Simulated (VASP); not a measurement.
Set up this calculation in VASP 6.6.1, as the native input.

- Task: single point
- Functional: PBEsol
- Potentials or basis: VASP PAW PBE potentials, release 64 (V_sv, N)
- Cutoff: 520 eV
- k mesh: 18 × 18 × 8
- Occupations: gaussian, width 0.15 eV
- Spin: no spin polarisation
- Dipole correction: no
- Further INCAR settings: ALGO = Normal; EDIFF = 1e-06; NBANDS = 28

The structure of V2N3 lies in POSCAR:

```
V2N3
1.0
    2.8631806036      0.0000000000      0.0000000000
   -1.4315903018      2.4795871383      0.0000000000
    0.0000000000      0.0000000000      6.1963538749
V N
2 3
Direct
    0.6666666667      0.3333333333      0.3021155180
    0.3333333333      0.6666666667      0.6978844820
    0.0000000000      0.0000000000      0.5000000000
    0.0000000000      0.0000000000      0.1074399115
    0.0000000000      0.0000000000      0.8925600885
```

This cell differs from its parent crystal: strain +0.0300 x Voigt [1, 1, 0, 0, 0, 0].

One way to write it, as run:

INCAR

```
  PREC = Accurate
  ENCUT = 520
  EDIFF = 1E-6
  ISMEAR = 0
  SIGMA = 0.15
  LREAL = F
  LASPH = T
  NELM = 80
  ALGO = Normal
  ISIF = 2
  LWAVE = F
  LCHARG = F
  GGA = PS
  NBANDS = 28
```

KPOINTS

```
Automatic mesh
0
Gamma
  18 18 8
```

Potentials or basis: VASP PAW PBE potentials, release 64 (V_sv, N).

The run is started by

```bash
$ cat potpaw_PBE.64/V_sv/POTCAR potpaw_PBE.64/N/POTCAR > POTCAR
$ mpirun -np 1 vasp_std > vasp.out
```

It gave:

- Pressure: -14.3 GPa
- Largest force: 0.337 eV/Å

Caveat: the cell differs from its parent crystal (strain +0.0300 x Voigt [1, 1, 0, 0, 0, 0]); the PAW data sets were made with another functional, which shifts forces and pressure a little; the run has no spin polarisation.

It took 4.7 min on 1 thread of Intel Xeon 6975P-C (shared host), peak memory 0.37 GiB.
